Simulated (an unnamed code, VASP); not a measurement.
**SiC8 in VASP and in the unnamed code**

```
CELL_PARAMETERS angstrom
4.93134 0.00000 0.00000
-2.46567 4.27066 0.00000
0.00000 0.00000 17.30003
ATOMIC_POSITIONS crystal
C 0.33333 0.16667 0.23122
C 0.33333 0.66667 0.23122
C 0.83333 0.16667 0.23122
C 0.83333 0.66667 0.23122
C 0.16667 0.33333 0.23121
C 0.16667 0.83333 0.23121
C 0.66667 0.33333 0.23121
C 0.66667 0.83333 0.23121
Si 0.33333 0.33333 0.42197
```

Alike in both runs: task single point; functional PBE; dispersion D3(BJ); k mesh 6 × 6 × 1; occupations gaussian, width 0.1 eV; collinear spin.

|  | VASP | unnamed code |
| --- | --- | --- |
| version | VASP 6.6.1 | unnamed code |
| potentials or method | VASP PAW PBE potentials, release 64 (C, Si) | scalar-relativistic, plane waves, PAW |
| plane-wave cutoff (eV) | 520 | 420 |
| valence electrons in the cell | 36 | 36 |

VASP gave:

| Property | Result |
| --- | --- |
| gap on the k mesh at the Fermi level (eV) | none |
| rms of the force components (eV/Å) | 0.039 |
| net moment per atom (μB) | 0.22 |
| size of the moment on the site where the two differ most (μB) | 0.55 |
| work function, face that differs most (eV) | 4.55 |

**Question.** What did the unnamed code give for the same quantities?

**Answer.** gap on the k mesh at the Fermi level (eV): none; rms of the force components (eV/Å): 0.039; net moment per atom (μB): 0.22; size of the moment on the site where the two differ most (μB): 1.20; work function, face that differs most (eV): 4.55.

Site moments also hang on the region over which each program counts them. Atom by atom the forces differ by 0.000 eV/Å (rms over components). A gap of «none» marks a metal or a gap that the smearing closes. The unnamed code's warnings: structure snapped to symmetry, xc potential rough in thin density.

Run times:

- unnamed code: 47 s of wall time on 1 thread of an Arm Neoverse V1, started by `dft run input.yaml --threads 1 --pin off --max-ram 3072MiB --backend cpu --events-out ev --progress --plain --runs-dir out`.

Each time is that of a single run on a shared host, so it is rough. A run may also have computed things that aren't shown. The unnamed code was a development build. These times show the scale of the cost.
